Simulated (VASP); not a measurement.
Set up this calculation in VASP 6.6.1, as the native input.

- Task: single point
- Functional: PBE
- Potentials or basis: VASP PAW PBE potentials, release 64 (Ag, Cl)
- Cutoff: 400 eV
- k mesh: 8 × 8 × 8
- Occupations: gaussian, width 0.02 eV
- Spin: non-collinear spin, zero start, spin-orbit coupling
- Starting moments: [[0.0, 0.0, 0.0], [0.0, 0.0, 0.0]] μB
- Dipole correction: no
- k mesh for the DOS: 12 × 12 × 12
- Occupations for the DOS: tetrahedron
- Further INCAR settings: ALGO = Normal; EDIFF = 1e-06; NBANDS = 30

The system is AgCl.

```xyz
2
Lattice="0.0000 2.8053 2.8053 2.8053 0.0000 2.8053 2.8053 2.8053 0.0000" Properties=species:S:1:pos:R:3 pbc="T T T"
Ag    0.0000    0.0000    0.0000
Cl    2.8053    2.8053    2.8053
```

These files were run (other wordings do the same):

POSCAR

```
AgCl
1.0
    0.0000000000      2.8053419116      2.8053419116
    2.8053419116      0.0000000000      2.8053419116
    2.8053419116      2.8053419116      0.0000000000
Ag Cl
1 1
Direct
    0.0000000000      0.0000000000      0.0000000000
    0.5000000000      0.5000000000      0.5000000000
```

INCAR.step1

```
ALGO = Normal ; EDIFF = 1E-6
ENCUT = 400 ; GGA = PE
GGA_COMPAT = False ; ISIF = 2
ISMEAR = 0 ; LASPH = True
LCHARG = True ; LMAXMIX = 4
LNONCOLLINEAR = True ; LORBIT = 11
LORBMOM = True ; LREAL = False
LSORBIT = True ; LWAVE = False
MAGMOM = 0 0 0 0 0 0 ; NBANDS = 30
NEDOS = 2001 ; NELM = 200
PREC = Accurate ; SIGMA = 0.02
```

KPOINTS.step1

```
k-points
0
Gamma
  8 8 8
```

INCAR.step2

```
ALGO = Normal ; EDIFF = 1E-6
ENCUT = 400 ; GGA = PE
GGA_COMPAT = False ; ICHARG = 11
ISIF = 2 ; ISMEAR = -5
LASPH = True ; LCHARG = False
LMAXMIX = 4 ; LNONCOLLINEAR = True
LORBIT = 11 ; LORBMOM = True
LREAL = False ; LSORBIT = True
LWAVE = False ; MAGMOM = 0 0 0 0 0 0
NBANDS = 30 ; NEDOS = 1001
NELM = 200 ; PREC = Accurate
SIGMA = 0.02
```

KPOINTS.step2

```
k-points
0
Gamma
  12 12 12
```

Potentials or basis: VASP PAW PBE potentials, release 64 (Ag, Cl).

Launch:

```console
$ cat potpaw_PBE.64/Ag/POTCAR potpaw_PBE.64/Cl/POTCAR > POTCAR
$ cp INCAR.step1 INCAR
$ cp KPOINTS.step1 KPOINTS
$ mpirun -np 1 vasp_ncl > vasp.out
$ cp INCAR.step2 INCAR
$ cp KPOINTS.step2 KPOINTS
$ mpirun -np 1 vasp_ncl > vasp.out
```

Results of the run:

```json
{"Net moment": "0.00 μB per cell", "Valence electrons inside the program's atomic spheres": "Ag 9.69; Cl 5.07"}
```

It took 4.7 min on 1 thread of Intel(R) Xeon(R) Processor (Emerald Rapids), with other jobs on the host, peak memory 0.29 GiB.
